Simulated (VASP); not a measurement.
TeWO, 3 atoms in the cell. The cell holds a slab with vacuum, 3 atoms: a = 3.506 Å, b = 3.506 Å, c = 18.000 Å, α = 90.00°, β = 90.00°, γ = 120.00°. 

```yaml
Program: VASP 6.6.1
Task: relaxation of cell and atoms
Functional: PBE
Potentials_or_basis: VASP PAW PBE potentials, release 64 (W_sv, O, Te)
Cutoff: 600 eV
k_mesh: 12 × 12 × 1
Occupations: fermi-dirac, width 0.02 eV
Spin: no spin polarisation
Dipole_correction: yes
Further_INCAR_settings: ALGO = Normal; EDIFF = 1e-06; IBRION = 2; EDIFFG = -0.005; NSW = 80; ISIF = 3
```

Potentials or basis: VASP PAW PBE potentials, release 64 (W_sv, O, Te).

Command:

```console
$ cat potpaw_PBE.64/W_sv/POTCAR potpaw_PBE.64/O/POTCAR potpaw_PBE.64/Te/POTCAR > POTCAR
$ mpirun -np 1 vasp_std > vasp.out
```

Hardware: 1 thread of Intel(R) Xeon(R) 6975P-C (Granite Rapids), on a shared host.

Task: How long does it take, and how much memory?

Result: Wall time 36 min on 1 thread of Intel(R) Xeon(R) 6975P-C (Granite Rapids), on a shared host, peak memory 0.45 GiB. Counts: scf iterations 678, k points 19, ion steps 72.
